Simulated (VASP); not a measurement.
Write the native input for VASP 6.6.1 that does the following.

```yaml
Task: single point
Functional: PBE
Potentials_or_basis: VASP PAW PBE potentials, release 64 (B, N)
Cutoff: 520 eV
k_mesh: 9 × 9 × 1
Occupations: gaussian, width 0.01 eV
Spin: no spin polarisation
Dipole_correction: no
Further_INCAR_settings: ALGO = Normal; EDIFF = 1e-06; NBANDS = 11; NELMDL = -8
```

The structure of BN lies in POSCAR:

```
BN
1.0
    2.5040000000      0.0000000000      0.0000000000
   -1.2520000000      2.1685276111      0.0000000000
    0.0000000000      0.0000000000     15.0000000000
B N
1 1
Direct
    0.3333333333      0.6666666667      0.5000000000
    0.6666666667      0.3333333333      0.5000000000
```

These files were run (other wordings do the same):

INCAR

```
  PREC = Accurate
  ENCUT = 520
  EDIFF = 1E-6
  ISMEAR = 0
  SIGMA = 0.01
  LREAL = False
  LASPH = True
  NELM = 120
  ALGO = Normal
  ISIF = 2
  LWAVE = False
  LCHARG = False
  GGA = PE
  NBANDS = 11
  GGA_COMPAT = False
  NELMDL = -8
```

KPOINTS

```
Automatic mesh
0
Gamma
  9 9 1
```

Potentials or basis: VASP PAW PBE potentials, release 64 (B, N).

Launch:

```bash
$ cat potpaw_PBE.64/B/POTCAR potpaw_PBE.64/N/POTCAR > POTCAR
$ mpirun -np 1 vasp_std > vasp.out
```

Results of the run:

```yaml
Band_gap_on_the_k_mesh: 4.67 eV, indirect (least direct gap 4.69 eV)
```

Wall time 32 s on 1 thread of AMD EPYC 7R13, on a shared host, peak memory 0.15 GiB.
